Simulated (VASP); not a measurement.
# Co (P6/mmm) in VASP: a series of runs

Co is run at these levels: PBEsol; tasks: single point, relaxation of cell and atoms.

Program: VASP 6.6.1. These are calculated values, not measurements. Logs are shortened: lines on timing, memory, paths and dates and some standing lists are left out, and cuts for length are marked.

### 1 The cell of the first run

The structure is hexagonal, space group P6/mmm (No. 191). Conventional cell: a = 4.003 Å, b = 4.003 Å, c = 2.452 Å, α = 90.00°, β = 90.00°, γ = 120.00°. Co (site symmetry 6/mmm) has 14 Co at 2.45 to 2.62 Å within 3.2 Å. Co (site symmetry -6m2) has 11 Co at 2.31 to 2.62 Å within 3.1 Å.

This isn't the form of Co at room conditions, which is hcp.

### 2 Single point, PBEsol (11.34 Å³/atom)

INCAR

```
SYSTEM = Co
PREC     = Accurate       ! precision mode
ENCUT    = 520            ! plane-wave cutoff, eV
EDIFF    = 1E-6           ! SCF threshold, eV
ISMEAR   = -1             ! smearing method
SIGMA    = 0.1            ! smearing width, eV
LREAL    = .False.        ! projectors in reciprocal space
LASPH    = .True.         ! aspherical terms in the spheres
NELM     = 80             ! most SCF steps
ALGO     = Normal         ! electronic algorithm
ISIF     = 2              ! what is computed and relaxed
LWAVE    = .False.        ! write WAVECAR
LCHARG   = .True.         ! write CHGCAR
GGA      = PS             ! functional
LELF     = .True.         ! ELF
LVHAR    = .True.       
NBANDS   = 20             ! bands
```

KPOINTS

```
Automatic mesh
0
Gamma
  11 11 15
  0 0 0
```

POSCAR

```
Co
1.0
    4.0032990905      0.0000000000      0.0000000000
   -2.0016495453      3.4669587113      0.0000000000
    0.0000000000      0.0000000000      2.4520190382
Co
3
Direct
    0.0000000000      1.0000000000      0.0000000000
    0.3333333333      0.6666666667      0.5000000000
    0.6666666667      0.3333333333      0.5000000000
```

Potentials or basis: VASP PAW PBE potentials, release 64 (Co).

Command:

```bash
> cat potpaw_PBE.64/Co/POTCAR > POTCAR
> mpirun -np 1 vasp_std > vasp.out
```

OUTCAR:

```text
SYSTEM = Co
   PREC = Accurate
   ENCUT = 520
   EDIFF = 1E-6
   ISMEAR = -1
   LREAL = .False.
   LASPH = .True.
   NELM = 80
   ISIF = 2
   GGA = PS

 ion  position               nearest neighbor table
   1  0.000  0.000  0.000-   2 2.62   3 2.62   2 2.62   3 2.62   3 2.62   3 2.62   2 2.62   2 2.62
                             3 2.62   3 2.62   2 2.62   2 2.62
   2  0.333  0.667  0.500-   3 2.31   3 2.31   3 2.31   1 2.62   1 2.62   1 2.62   1 2.62   1 2.62
                             1 2.62
   3  0.667  0.333  0.500-   2 2.31   2 2.31   2 2.31   1 2.62   1 2.62   1 2.62   1 2.62   1 2.62
                             1 2.62

  LATTYP: Found a hexagonal cell.
 ALAT       =     4.0032990905
 C/A-ratio  =     0.6124995867

  Lattice vectors:

 A1 = (   4.0032990905,   0.0000000000,   0.0000000000)
 A2 = (  -2.0016495453,   3.4669587113,   0.0000000000)
 A3 = (   0.0000000000,   0.0000000000,   2.4520190382)

Analysis of symmetry for initial positions (statically):
=====================================================================
 Subroutine PRICEL returns:
 Original cell was already a primitive cell.

 Routine SETGRP: Setting up the symmetry group for a
 hexagonal supercell.

 Subroutine GETGRP returns: Found 24 space group operations
 (whereof 24 operations were pure point group operations)
 out of a pool of 24 trial point group operations.

The static configuration has the point symmetry D_6h.

Analysis of symmetry for dynamics (positions and initial velocities):
=====================================================================
 Subroutine PRICEL returns:
 Original cell was already a primitive cell.

 Routine SETGRP: Setting up the symmetry group for a
 hexagonal supercell.

 Subroutine GETGRP returns: Found 24 space group operations
 (whereof 24 operations were pure point group operations)
 out of a pool of 24 trial point group operations.

The dynamic configuration has the point symmetry D_6h.

 Subroutine INISYM returns: Found 24 space group operations
 (whereof 24 operations are pure point group operations),
 and found     1 'primitive' translations

----------------------------------------------------------------------------------------

                                     Primitive cell

  volume of cell :      34.0322

  direct lattice vectors                    reciprocal lattice vectors
     4.003299090  0.000000000  0.000000000     0.249793977  0.144218620  0.000000000
    -2.001649545  3.466958711  0.000000000     0.000000000  0.288437239  0.000000000
     0.000000000  0.000000000  2.452019038     0.000000000  0.000000000  0.407827176

  length of vectors
     4.003299090  4.003299091  2.452019038     0.288437239  0.288437239  0.407827176

  position of ions in fractional coordinates (direct lattice)
     0.000000000  0.000000000  0.000000000
     0.333333333  0.666666667  0.500000000
     0.666666667  0.333333333  0.500000000

  ion indices of the primitive-cell ions
   primitive index   ion index
                 1           1
                 2           2
                 3           3

----------------------------------------------------------------------------------------

 KPOINTS: Automatic mesh

Automatic generation of k-mesh.
 Grid dimensions read from file:
 generate k-points for:   11   11   15

 Generating k-lattice:

  Cartesian coordinates                     Fractional coordinates (reciprocal lattice)
     0.022708543  0.013110784  0.000000000     0.090909091  0.000000000  0.000000000
     0.000000000  0.026221567  0.000000000     0.000000000  0.090909091  0.000000000
     0.000000000  0.000000000  0.027188478     0.000000000  0.000000000  0.066666667

  Length of vectors
     0.026221567  0.026221567  0.027188478

  Shift w.r.t. Gamma in fractional coordinates (k-lattice)
     0.000000000  0.000000000  0.000000000

 Subroutine IBZKPT returns following result:
 ===========================================

 Found    128 irreducible k-points:

 Following reciprocal coordinates:
            Coordinates               Weight
  0.000000  0.000000  0.000000      1.000000
  0.090909 -0.000000  0.000000      6.000000
  0.181818 -0.000000  0.000000      6.000000
  0.272727 -0.000000  0.000000      6.000000
  0.363636 -0.000000  0.000000      6.000000
  0.454545  0.000000  0.000000      6.000000
[... 16 lines left out ...]
  0.090909  0.090909  0.066667     12.000000
  0.181818  0.090909  0.066667     24.000000
 [... further k-points ...]
   k-points           NKPTS =    128   k-points in BZ     NKDIM =    128   number of bands    NBANDS=     20
   number of dos      NEDOS =    301   number of ions     NIONS =      3
   total plane-waves  NPLWV =  16200
   dimension x,y,z NGX =    30 NGY =   30 NGZ =   18
   dimension x,y,z NGXF=    60 NGYF=   60 NGZF=   36
   ions per type =               3
   NGX,Y,Z   is equivalent  to a cutoff of  12.46, 12.46, 12.20 a.u.
   NGXF,Y,Z  is equivalent  to a cutoff of  24.92, 24.92, 24.41 a.u.
 SYSTEM =  Co
   PREC   = accura    normal or accurate (medium, high low for compatibility)
   ISTART =      0    job   : 0-new  1-cont  2-samecut
   ICHARG =      2    charge: 1-file 2-atom 10-const
   ISPIN  =      1    spin polarized calculation?
   LNONCOLLINEAR =      F non collinear calculations
   LSORBIT =      F    spin-orbit coupling
   LASPH  =      T    aspherical Exc in radial PAW
   ENCUT  =  520.0 eV  38.22 Ry    6.18 a.u.   7.44  7.44  4.56*2*pi/ulx,y,z
   NELM   =     80;   NELMIN=  2; NELMDL= -5     # of ELM steps
   EDIFF  = 0.1E-05   stopping-criterion for ELM
   LREAL  =      F    real-space projection
   EDIFFG = 0.1E-04   stopping-criterion for IOM
   NSW    =      0    number of steps for IOM
   IBRION =     -1    ionic relax: 0-MD 1-quasi-New 2-CG
   NFREE  =      0    steps in history (QN), initial steepest desc. (CG)
   ISIF   =      2    stress and relaxation
   ISYM   =      2    0-nonsym 1-usesym 2-fastsym
   POTIM  = 0.5000    time-step for ionic-motion
   TEBEG  =    0.0;   TEEND  =   0.0 temperature during run
   PSTRESS=    0.0 pullay stress
   NELECT =      27.0000    total number of electrons
   NUPDOWN=      -1.0000    fix difference up-down
   EMIN   =  10.00;   EMAX   =-10.00  energy-range for DOS
   EFERMI =   0.00;   METHOD = LEGACY
   ISMEAR =    -1;   SIGMA  =   0.10  broadening in eV -4-tet -1-fermi 0-gaus
   EFERMI_NEDOS =   21; number of points for ismear=-14 and -15
   IALGO  =     38    algorithm
   IMIX   =      4    mixing-type and parameters
     AMIX     =   0.40;   BMIX     =  1.00
     AMIX_MAG =   1.60;   BMIX_MAG =  1.00
  volume/ion in A,a.u.               =      11.34        76.55
  Fermi-wavevector in a.u.,A,eV,Ry     =   1.515535  2.863945 31.250482  2.296846
  Thomas-Fermi vector in A             =   2.625046
   LORBIT       =      0    0 simple, 1 ext, 2 COOP (PROOUT), +10 PAW based schemes
   GGA     = PS    functional components
   LHFCALC =     F    Hartree Fock is set to
   AEXX    =    0.0000 exact exchange contribution
   IVDW    =     0    specifies the selected vdW correction
   LEPSILON=     F    determine dielectric tensor
   LRPA    =     F    only Hartree local field effects (RPA)
 non-spin polarized calculation
  energy-cutoff  :      520.00
  volume of cell :       34.03
 maximum number of plane-waves:       939
 NGX is ok and might be reduce to    30
   NGX = 15   NGY = 15   NGZ =  9

 number of electron      27.0000013 magnetization

 Free energy of the ion-electron system (eV)
  ---------------------------------------------------
  ext. energy  EPLUGINS =         0.00000000
  ---------------------------------------------------
  free energy    TOTEN  =       -22.05692204 eV

  energy without entropy =      -21.72802904  energy(sigma->0) =      -21.89247554

 E-fermi :   9.3284     XC(G=0): -13.3233

 val. band max:        9.3269819203   @ k =   0.3636  -0.0000   0.1333
 cond. band min:       9.3284886756   @ k =   0.0909  -0.0000   0.4667
 fundamental gap:      0.0015067553
 Fermi energy:         9.3283670123

 k-point     1 :       0.0000    0.0000    0.0000
  band No.  band energies     occupation
      1       0.7733      2.00000
      2       5.5707      2.00000
      3       6.7133      2.00000
      4       6.7133      2.00000
      5       6.7318      2.00000
      6       6.7318      2.00000
[... 12 lines left out ...]
     19      15.9471      0.00000
     20      15.9471      0.00000

 k-point     2 :       0.0909   -0.0000    0.0000
  band No.  band energies     occupation
      1       0.8861      2.00000
      2       5.5787      2.00000
      3       6.3968      2.00000
      4       6.5439      2.00000
      5       6.7542      2.00000
      6       7.0103      2.00000
[... 12 lines left out ...]
     19      16.6598      0.00000
     20      17.3849      0.00000

 k-point     3 :       0.1818   -0.0000    0.0000
  band No.  band energies     occupation
      1       1.2197      2.00000
      2       5.5413      2.00000
      3       6.0598      2.00000
      4       6.4661      2.00000
      5       6.5130      2.00000
      6       7.1880      2.00000
[... 12 lines left out ...]
     19      16.5855      0.00000
     20      18.9289      0.00000

 k-point     4 :       0.2727   -0.0000    0.0000
  band No.  band energies     occupation
      1       1.7591      2.00000
      2       5.3214      2.00000
      3       5.7507      2.00000
      4       6.3181      2.00000
      5       6.4735      2.00000
      6       7.1293      2.00000
[... 12 lines left out ...]
     19      16.4596      0.00000
     20      20.5696      0.00000

 k-point     5 :       0.3636   -0.0000    0.0000
  band No.  band energies     occupation
      1       2.4755      2.00000
      2       4.9549      2.00000
      3       5.2492      2.00000
      4       6.4024      2.00000
      5       6.5394      2.00000
      6       6.9944      2.00000
[... 12 lines left out ...]
     19      16.3818      0.00000
     20      22.3068      0.00000
[... 353 lines left out ...]
      6       7.0469      2.00000
[... 12 lines left out ...]
     19      16.4019      0.00000
     20      22.4046      0.00000

 k-point    22 :       0.4545    0.0000    0.0667
  band No.  band energies     occupation
      1       3.4173      2.00000
      2       4.3014      2.00000
      3       5.0833      2.00000
      4       6.6084      2.00000
      5       6.6302      2.00000
      6       6.8522      2.00000
[... 12 lines left out ...]
     19      16.3646      0.00000
     20      24.2339      0.00000

 k-point    23 :       0.0909    0.0909    0.0667
  band No.  band energies     occupation
      1       1.2274      2.00000
      2       5.6436      2.00000
      3       6.1956      2.00000
      4       6.2765      2.00000
      5       6.8680      2.00000
      6       6.9615      2.00000
[... 12 lines left out ...]
     19      17.4816      0.00000
     20      17.5326      0.00000

 k-point    24 :       0.1818    0.0909    0.0667
  band No.  band energies     occupation
      1       1.6605      2.00000
      2       5.4989      2.00000
      3       5.8930      2.00000
      4       6.2268      2.00000
      5       6.7348      2.00000
      6       7.1497      2.00000
[... 12 lines left out ...]
     19      17.2081      0.00000
     20      18.8638      0.00000

 [... further k-points ...]
[... 5 lines left out ...]
  --------------------------------------------------------------------------------------
  -------------------------------------------------------------------------------------
  Total       -5.1281687     -5.1281687     -4.7578242      0.0000000      0.0000000      0.0000000
  in kB     -241.4250565   -241.4250565   -223.9898959      0.0000000      0.0000000      0.0000000
  external PRESSURE =    -235.6133363 kB  Pullay stress =       0.0000000 kB

 VOLUME and BASIS-vectors are now :
 -----------------------------------------------------------------------------
  energy-cutoff  :      520.00
  volume of cell :       34.03
      direct lattice vectors                 reciprocal lattice vectors
     4.003299090  0.000000000  0.000000000     0.249793977  0.144218620  0.000000000
    -2.001649545  3.466958711  0.000000000     0.000000000  0.288437239  0.000000000
     0.000000000  0.000000000  2.452019038     0.000000000  0.000000000  0.407827176

 POSITION                                       TOTAL-FORCE (eV/Angst)
 -----------------------------------------------------------------------------------
      0.00000      0.00000      0.00000        -0.000000      0.000000      0.000000
     -0.00000      2.31131      1.22601        -0.000000      0.000000      0.000000
      2.00165      1.15565      1.22601         0.000000     -0.000000      0.000000
 -----------------------------------------------------------------------------------
    total drift:                               -0.000000      0.000000      0.000000

  FREE ENERGIE OF THE ION-ELECTRON SYSTEM (eV)
  ---------------------------------------------------
  free  energy   TOTEN  =       -22.0569220369 eV

  energy  without entropy=      -21.7280290366  energy(sigma->0) =      -21.89247554
```

Run time: 47 s. Hardware: 1 thread of Intel Xeon 6975P-C (Granite Rapids), shared host; peak memory 0.19 GiB.

What came out:

```yaml
Free_energy: -22.0569 eV
Pressure: -23.6 GPa
Band_gap_on_the_k_mesh: zero (an odd number of electrons rules out a gap without spin polarisation)
```

Stress tensor (GPa, compression positive):
```
-24.14   0.00   0.00
  0.00 -24.14   0.00
  0.00   0.00 -22.40
```

Caveat: the cell stands under tension; the PAW data sets were made with another functional, which shifts forces and pressure a little; the run has no spin polarisation. Spin polarisation is off, so any magnetic state and its effect on volume and gap are missing.

### 3 Single point, PBEsol

This run uses another cell than the first one, of 10.13 Å³/atom.

INCAR

```
SYSTEM = Co
ALGO = Normal
EDIFF = 1E-7
ENCUT = 520
GGA = PS
ISIF = 2
ISMEAR = -1
LASPH = .TRUE.
LCHARG = .FALSE.
LREAL = .FALSE.
LWAVE = .FALSE.
NBANDS = 20
NELM = 100
PREC = Accurate
SIGMA = 0.1
```

KPOINTS

```
k-points
0
G
  12 12 17
  0 0 0
```

POSCAR

```
Co
1.0
    3.8548903590      0.0000000000      0.0000000000
   -1.9274451795      3.3384329797      0.0000000000
    0.0000000000      0.0000000000      2.3611187515
Co
3
Direct
    0.0000000000      1.0000000000      0.0000000000
    0.3333333333      0.6666666667      0.5000000000
    0.6666666667      0.3333333333      0.5000000000
```

Potentials or basis: VASP PAW PBE potentials, release 64 (Co).

Command:

```bash
> cat potpaw_PBE.64/Co/POTCAR > POTCAR
> mpirun -np 1 vasp_std > vasp.out
```

It took 71 s on 1 thread of Intel Xeon 6975P-C (Granite Rapids), shared host; peak memory 0.21 GiB.

It converged, with:

| Quantity | Value |
| --- | --- |
| Free energy | -22.3697 eV |
| Pressure | -1.0 GPa |
| Band gap on the k mesh | zero (an odd number of electrons rules out a gap without spin polarisation) |

Stress tensor (GPa, compression positive):
```
-1.15  0.00  0.00
 0.00 -1.15  0.00
 0.00  0.00 -0.76
```

Levels at points of the mesh, in eV from the Fermi level:
```
           k point  band 10  band 11  band 12  band 13  band 14  band 15  band 16  band 17  band 18  band 19
(0.00, 0.00, 0.00)    -1.63    -1.02    -1.02    -0.99    -0.99     0.48     0.48     7.21     7.21     7.24
(0.50, 0.00, 0.00)    -0.89    -0.87    -0.18     0.06     0.08     0.12     0.22     0.25     0.49     7.96
```

Caveat: the PAW data sets were made with another functional, which shifts forces and pressure a little; the run has no spin polarisation.

### 4 Relaxation of cell and atoms, PBEsol

This run uses another cell than the first one, of 11.07 Å³/atom.

INCAR

```
SYSTEM = Co
PREC     = Accurate       ! precision mode
ENCUT    = 600            ! plane-wave cutoff, eV
EDIFF    = 1E-6           ! SCF threshold, eV
ISMEAR   = -1             ! smearing method
SIGMA    = 0.1            ! smearing width, eV
LREAL    = .False.        ! projectors in reciprocal space
LASPH    = .True.         ! aspherical terms in the spheres
NELM     = 80             ! most SCF steps
ALGO     = Normal         ! electronic algorithm
ISIF     = 3              ! what is computed and relaxed
LWAVE    = .False.        ! write WAVECAR
LCHARG   = .False.        ! write CHGCAR
GGA      = PS             ! functional
IBRION   = 2              ! ionic algorithm
NSW      = 80             ! ionic steps
EDIFFG   = -0.01          ! ionic threshold
```

KPOINTS

```
Automatic mesh
0
Gamma
  9 9 13
  0 0 0
```

POSCAR

```
Co
1.0
    3.9701439143      0.0000000000      0.0000000000
   -1.9850719572      3.4382454865      0.0000000000
    0.0000000000      0.0000000000      2.4336982195
Co
3
Direct
    0.0000000000      0.0000000000      0.0000000000
    0.3333333333      0.6666666667      0.5000000000
    0.6666666667      0.3333333333      0.5000000000
```

Command:

```bash
> cat potpaw_PBE.64/Co/POTCAR > POTCAR
> mpirun -np 1 vasp_std > vasp.out
```

Wall time 3.3 min (1 thread of Intel Xeon 6975P-C (Granite Rapids), shared host); peak memory 0.2 GiB.

Results (log left out):

| Property | Result |
| --- | --- |
| Free energy | -22.3718 eV |
| Relaxed volume | 10.09 Å³/atom |
| Relaxed cell | a = 3.850 Å, b = 3.850 Å, c = 2.357 Å, α = 90.00°, β = 90.00°, γ = 120.00° |
| Space group after relaxing (to 0.1 Å) | P6/mmm (No. 191) |
| Energy gained by relaxing | 67.9 meV/atom |
| Ionic steps | 13 |
| Pressure after relaxing | -0.1 GPa |
| Band gap on the k mesh | zero (an odd number of electrons rules out a gap without spin polarisation) |

Stress tensor (GPa, compression positive):
```
-0.14  0.00  0.00
 0.00 -0.14  0.00
 0.00  0.00 -0.05
```

The path:
```csv
step,energy change (eV),largest force (eV/Å),pressure (GPa),volume (Å³)
1,0.0000,0.0000,-20.11,33.22
2,0.1705,0.0000,40.77,26.98
3,-0.2035,0.0000,-0.68,30.33
4,-0.2036,0.0000,-0.06,30.27
5,-0.2036,0.0000,0.44,30.21
6,-0.2037,0.0000,-0.53,30.32
7,-0.2037,0.0000,-0.14,30.28
8,-0.2037,0.0000,-0.11,30.28
9,-0.2037,0.0000,-0.39,30.30
10,-0.2037,0.0000,-0.25,30.28
11,-0.2038,0.0000,-0.29,30.28
12,-0.2038,0.0000,0.02,30.25
13,-0.2038,0.0000,-0.11,30.26
```

Final structure:
```yaml
crystal:
  lattice:
    - [3.85041, 0.00000, 0.00000]
    - [-1.92520, 3.33455, 0.00000]
    - [0.00000, 0.00000, 2.35718]
  atoms:
    - { symbol: Co, position: [0.00000, 0.00000, 0.00000] }
    - { symbol: Co, position: [0.33333, 0.66667, 0.50000] }
    - { symbol: Co, position: [0.66667, 0.33333, 0.50000] }
```

Levels at points of the mesh, in eV from the Fermi level:
| k point | band 10 | band 11 | band 12 | band 13 | band 14 | band 15 | band 16 | band 17 |
| --- | --- | --- | --- | --- | --- | --- | --- | --- |
| (0.00, 0.00, 0.00) | -1.64 | -1.02 | -1.02 | -0.99 | -0.99 | 0.48 | 0.48 | 7.23 |

Caveat: the highest band is partly filled, so the run has too few bands; the PAW data sets were made with another functional, which shifts forces and pressure a little; the run has no spin polarisation. Spin polarisation is off, so any magnetic state and its effect on volume and gap are missing.

(Part 1 of 2 ends here.)
